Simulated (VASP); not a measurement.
Here is a VASP 6.6.1 calculation.

File INCAR:

```
SYSTEM = MnPt3
PREC = Accurate
ENCUT = 500
EDIFF = 1E-6
ISMEAR = 0
SIGMA = 0.1
LREAL = .FALSE.
LASPH = .TRUE.
NELM = 200
ALGO = Normal
ISIF = 2
LWAVE = .FALSE.
LCHARG = .FALSE.
ISPIN = 2
MAGMOM = 4 0 0 0
LORBIT = 11
LMAXMIX = 4
GGA = PS
NBANDS = 34
GGA_COMPAT = .FALSE.
```

KPOINTS

```
Automatic mesh
0
G
  6 6 6
  0 0 0
```

The input POSCAR:

```
MnPt3
1.0
    3.9000000000      0.0000000000      0.0000000000
    0.0000000000      3.9000000000      0.0000000000
    0.0000000000      0.0000000000      3.9000000000
Mn Pt
1 3
Direct
    0.0000000000      0.0000000000      0.0000000000
    0.0000000000      0.5000000000      0.5000000000
    0.5000000000      0.0000000000      0.5000000000
    0.5000000000      0.5000000000      0.0000000000
```

Potentials or basis: VASP PAW PBE potentials, release 64 (Mn_pv, Pt).

Run with:

```sh
$ cat potpaw_PBE.64/Mn_pv/POTCAR potpaw_PBE.64/Pt/POTCAR > POTCAR
$ mpirun -np 1 vasp_std > vasp.out
```

(1) Predict the site moments.

(2) What does it give for the pressure?

(3) Predict the net moment.

Results:

(1) Mn +3.72; Pt +0.09 μB.

(2) -4.9 GPa.

(3) 4.13 μB per cell.

Caveat: the cell stands under tension; the PAW data sets were made with another functional, which shifts forces and pressure a little.

The PBEsol single point behind this (4 atoms in its input) took 78 s of wall time on one MPI rank of Intel Xeon (Emerald Rapids). The host was shared with other jobs.
